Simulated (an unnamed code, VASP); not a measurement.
**BN in VASP and in the unnamed code**

```xyz
2
Lattice="0.0000 2.0259 1.4323 2.0259 0.0000 1.4323 2.0259 2.0259 0.0000" Properties=species:S:1:pos:R:3 pbc="T T T"
B     0.0000    0.0000    0.0000
N     3.0389    3.0389    2.1485
```

Alike in both runs: task single point; functional r2SCAN; k mesh 12 × 12 × 12; occupations gaussian, width 0.05 eV; no spin polarisation.

```csv
,VASP,unnamed code
version,VASP 6.6.1,unnamed code
potentials or method,"VASP PAW PBE potentials, release 64 (B_h, N_h)","scalar-relativistic, plane waves, PAW"
plane-wave cutoff (eV),1460,500
valence electrons in the cell,8,8
```

VASP gave:

* gap on the k mesh at the Fermi level (eV): 1.29
* least direct gap on the mesh (eV): 6.68
* pressure (GPa): -3.9
* traceless stress, the component that is largest in VASP (GPa): 94.29

**Question.** Estimate the unnamed code's values.

**Answer.** gap on the k mesh at the Fermi level (eV): 1.31; least direct gap on the mesh (eV): 6.69; pressure (GPa): -3.7; traceless stress, the component that is largest in VASP (GPa): 94.12.

VASP's potentials were made for PBE, not for r2SCAN.

Cost of the runs:

- unnamed code: 2.5 s of wall time on 1 thread of an Intel Xeon 6975P-C (Granite Rapids), started by `dft run input.yaml --threads 1 --pin off --max-ram 2560MiB --backend cpu --events-out ev --progress --plain --runs-dir out`.

Each time is that of a single run on a shared host, so it is rough. A time includes anything else that the run computed. The unnamed code was a development build.
